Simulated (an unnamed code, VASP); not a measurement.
One calculation of Mg2Sn, two programs

The input POSCAR:

```
Mg2Sn
1.0
    0.0000000000      3.3457921878      3.3457921878
    3.3457921878      0.0000000000      3.3457921878
    3.3457921878      3.3457921878      0.0000000000
Sn Mg
1 2
Direct
    0.0000000000      0.0000000000      0.0000000000
    0.2500000000      0.2500000000      0.2500000000
    0.7500000000      0.7500000000      0.7500000000
```

Contents of INCAR.step1:

```
SYSTEM = Mg2Sn
PREC = Accurate
ENCUT = 920
ISMEAR = -1
SIGMA = 0.02
LREAL = .FALSE.
LASPH = .TRUE.
NELM = 120
NBANDS = 24
GGA = PE
ALGO = Normal
EDIFF = 1E-5
LWAVE = .TRUE.
LCHARG = .FALSE.
GGA_COMPAT = .FALSE.
```

Contents of INCAR.step2:

```
SYSTEM = Mg2Sn
PREC = Accurate
ENCUT = 920
EDIFF = 1E-6
ISMEAR = -1
SIGMA = 0.02
LREAL = .FALSE.
LASPH = .TRUE.
NELM = 120
ALGO = Normal
ISIF = 2
LWAVE = .FALSE.
LCHARG = .TRUE.
METAGGA = R2SCAN
LMIXTAU = .TRUE.
LELF = .TRUE.
LVHAR = .TRUE.
NBANDS = 24
ISTART = 1
GGA_COMPAT = .FALSE.
```

Contents of KPOINTS:

```
regular mesh
0
G
  6 6 6
  0 0 0
```

Input for the unnamed code:

```yaml
crystal:
  lattice:
    - [0.0, 3.3457921878, 3.3457921878]
    - [3.3457921878, 0.0, 3.3457921878]
    - [3.3457921878, 3.3457921878, 0.0]
  atoms:
    - { symbol: Sn, position: [0.0, 0.0, 0.0] }
    - { symbol: Mg, position: [0.25, 0.25, 0.25] }
    - { symbol: Mg, position: [0.75, 0.75, 0.75] }
kpoints:
  mp_grid: { grid: [6, 6, 6] }
hamiltonian:
  xc: r2scan
scf:
  occupations: { method: fermi_dirac, width: 0.02 }
  n_extra_bands: 4
output:
  forces: true
  stress: true
  eigenvalues: true
```

Alike in both runs: task single point; functional r2SCAN; k mesh 6 × 6 × 6; occupations fermi-dirac, width 0.02 eV; no spin polarisation.

|  | VASP | unnamed code |
| --- | --- | --- |
| version | VASP 6.6.1 | unnamed code |
| potentials or method | VASP PAW PBE potentials, release 64 (Sn_d, Mg_sv) | plane waves, PAW |
| plane-wave cutoff (eV) | 920 | 500 |
| valence electrons in the cell | 34 | 34 |

|  | VASP | unnamed code | unnamed code less VASP |
| --- | --- | --- | --- |
| pressure (GPa) | 1.6 | 1.5 | -0.10 |

VASP's potentials were made for PBE, not for r2SCAN.

How long it took:

- unnamed code: 2.3 s of wall time on 2 threads of an Arm Neoverse V2, started by `dft run input.yaml --threads 2 --pin off --max-ram 2764MiB --backend cpu --events-out ev --progress --plain --runs-dir out`.

Each time is that of a single run on a shared host, so it is rough. A run may also have computed things that aren't shown. The unnamed code was a development build. These times show the scale of the cost.
